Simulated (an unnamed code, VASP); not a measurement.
**One calculation of AgW, two programs**

```
Ag W
1.0
    -7.65611    0.00000    0.00000
     0.00000   -4.01029    5.53714
     0.00000    4.01029    5.53714
Ag W
4 4
Cartesian
  -6.6991 0.0000 9.6900
  -4.7851 0.0000 4.1529
  -2.8710 0.0000 6.9214
  -0.9570 0.0000 1.3843
  -5.7421 -2.0051 6.9214
  -1.9140 -2.0051 4.1529
  -1.9140 2.0051 4.1529
  -5.7421 2.0051 6.9214
```

Alike in both runs: task single point; functional r2SCAN; k mesh 5 × 5 × 5; no spin polarisation.

|  | VASP | unnamed code |
| --- | --- | --- |
| version | VASP 6.6.1 | unnamed code |
| potentials or method | VASP PAW PBE potentials, release 64 (Ag, W_sv) | PAW plane waves |
| plane-wave cutoff (eV) | 520 | 500 |
| occupations | fermi-dirac, width 0.1 eV | fermi-dirac |
| valence electrons in the cell | 100 | 132 |

```csv
,VASP,unnamed code,unnamed code less VASP
pressure (GPa),-14.5,-14.5,+0.04
"traceless stress, the component that is largest in VASP (GPa)",-3.21,-3.16,+0.049
rms of the force components (eV/Å),0.199,0.200,+0.0005
```

VASP's potentials were made for PBE, not for r2SCAN. Atom by atom the forces differ by 0.002 eV/Å (rms over components). VASP's potentials hold 100 valence electrons a cell and the unnamed code's 132, so a difference there can come from the potentials and not from the codes.

Spin-orbit coupling is off throughout.
